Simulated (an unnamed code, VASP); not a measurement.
One calculation of Ta2S, two programs

File INCAR:

```
ALGO     = Normal         # electronic algorithm
EDIFF    = 1E-7           # SCF threshold, eV
EDIFFG   = -0.01          # ionic threshold
ENCUT    = 600            # plane-wave cutoff, eV
GGA      = PE             # functional
IBRION   = 2              # ionic algorithm
ISIF     = 3              # what is computed and relaxed
ISMEAR   = 0              # smearing method
LASPH    = True           # aspherical terms in the spheres
LCHARG   = False          # write CHGCAR
LREAL    = False          # projectors in reciprocal space
LWAVE    = False          # write WAVECAR
NELM     = 100            # most SCF steps
NSW      = 100            # ionic steps
PREC     = Accurate       # precision mode
SIGMA    = 0.1            # smearing width, eV
```

KPOINTS

```
k-points
0
Gamma
  16 16 6
```

Contents of POSCAR:

```
Ta2S
1.0
    2.7909838918      0.0000000000      0.0000000000
    0.0000000000      2.7909838918      0.0000000000
    0.0000000000      0.0000000000      7.5827123595
Ta S
2 1
Direct
    0.5000000000      0.5000000000      0.1864935440
    0.5000000000      0.5000000000      0.8135064560
    0.5000000000      0.5000000000      0.5000000000
```

Input for the unnamed code:

```yaml
crystal:
  lattice:
    - [2.7909838918, 0.0, 0.0]
    - [0.0, 2.7909838918, 0.0]
    - [0.0, 0.0, 7.5827123595]
  atoms:
    - { symbol: Ta, position: [0.5, 0.5, 0.186493544] }
    - { symbol: Ta, position: [0.5, 0.5, 0.813506456] }
    - { symbol: S, position: [0.5, 0.5, 0.5] }
basis:
  ecutwfc: 420
kpoints:
  mp_grid: { grid: [16, 16, 6] }
hamiltonian:
  xc: pbe
scf:
  occupations: { method: gaussian, width: 0.1 }
output:
  forces: true
  stress: true
  eigenvalues: true
  write_density: true
  write_potential: true
  elf: true
  volumetric_format: npy
relax:
  adjacent_minimum: "off"
  f_tol: 0.01
  max_steps: 80
  cell: { stress_tol: 0.05 }
```

Alike in both runs: task relaxation of cell and atoms; functional PBE; k mesh 16 × 16 × 6; occupations gaussian, width 0.1 eV; no spin polarisation.

|  | VASP | unnamed code |
| --- | --- | --- |
| version | VASP 6.6.1 | unnamed code |
| potentials or method | VASP PAW PBE potentials, release 64 (Ta_pv, S), cutoff 600 eV | scalar-relativistic, plane waves, PAW |
| valence electrons in the cell | 28 | 32 |

|  | VASP | unnamed code | unnamed code less VASP |
| --- | --- | --- | --- |
| gap on the k mesh at the Fermi level, each at its own relaxed structure (eV) | none | none | - |
| relaxed volume (Å³/atom) | 19.77 | 19.76 | -0.013 |
| relaxed length of the cell vector where the two differ most in proportion (Å) | 2.805 | 2.805 | -0.0007 |

A gap of «none» marks a metal or a gap that the smearing closes. VASP's potentials hold 28 valence electrons a cell and the unnamed code's 32, so a difference there can come from the potentials and not from the codes.

Spin-orbit coupling is off throughout.

Cost of the runs:

|  | unnamed code | VASP |
| --- | --- | --- |
| wall time | 87 s | not given |
| run on | 1 thread | 1 core |
| processor | Arm Neoverse V2 | Intel Xeon 8259CL |
| launch command | `dft run input.yaml --threads 1 --pin off --max-ram 2048MiB --backend cpu --events-out ev --progress --plain --runs-dir out` | `mpirun -np 1 vasp_std > vasp.out` |

Each time is that of a single run on a host shared with other jobs, which can slow it. The unnamed code's time covers its whole relaxation, of 7 steps. The unnamed code was a development build. These times show the scale of the cost.
